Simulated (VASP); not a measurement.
Set up this calculation in VASP 6.6.1, as the native input.

```yaml
Task: relaxation of the atoms
Functional: PBEsol
Potentials_or_basis: VASP PAW PBE potentials, release 64 (Al, N)
Cutoff: 520 eV
k_mesh: 9 × 3 × 1
Occupations: gaussian, width 0.1 eV
Spin: no spin polarisation
Dipole_correction: yes
Atoms_held_fixed_from_0: "[0, 1, 2, 3, 4, 5, 6, 7, 8]"
Further_INCAR_settings: ALGO = Fast; EDIFF = 1e-06; IBRION = 2; EDIFFG = -0.025; NSW = 36
Atoms_held_along_some_axes_from_0: atom 9 along a and b
```

The structure of Al9N lies in POSCAR:

```
Al9N
1.0
    2.8360890836      0.0000000000      0.0000000000
   -1.4180445418      9.6401013232      0.0000000000
    0.0000000000      0.0000000000     20.2523775136
Al N
9 1
Selective dynamics
Direct
    0.5324569575      0.0649139150      0.1975076752  F F F
    0.6709806898      0.3419613796      0.2463716781  F F F
    0.2986854362      0.5973708725      0.2561444786  F F F
    0.9263901827      0.8527803654      0.2659172793  F F F
    0.0640247854      0.1277465523      0.3150759955  F F F
    0.2000840310      0.4041004175      0.3702277332  F F F
    0.8287416372      0.6594765630      0.3778305230  F F F
    0.4529560437      0.9112537656      0.3867831574  F F F
    0.5925587481      0.1816395522      0.4321654338  F F F
    1.0925587481      0.9316395522      0.4494074337  F F T
```

One way to write it, as run:

INCAR

```
SYSTEM = Al9N
  PREC = Accurate
  ENCUT = 520
  EDIFF = 1E-6
  ISMEAR = 0
  SIGMA = 0.1
  LREAL = .FALSE.
  LASPH = .TRUE.
  NELM = 100
  ALGO = Fast
  ISIF = 2
  LWAVE = .FALSE.
  LCHARG = .FALSE.
  LDIPOL = .TRUE.
  IDIPOL = 3
  DIPOL = 0.5 0.5 0.330
  GGA = PS
  IBRION = 2
  NSW = 36
  EDIFFG = -0.025
```

KPOINTS

```
regular mesh
0
G
  9 3 1
  0 0 0
```

Potentials or basis: VASP PAW PBE potentials, release 64 (Al, N).

The run is started by

```bash
$ cat potpaw_PBE.64/Al/POTCAR potpaw_PBE.64/N/POTCAR > POTCAR
$ mpirun -np 1 vasp_std > vasp.out
```

It gave:

```yaml
Energy_gained_by_relaxing: 6.3 meV/atom
Ionic_steps: 3
Band_gap_on_the_k_mesh: zero (bands 16 and 17 overlap by 0.38 eV)
```

Run time: 20 min on 1 thread of Oxide Virtual Turin-like Processor, on a shared host, peak memory 0.63 GiB.
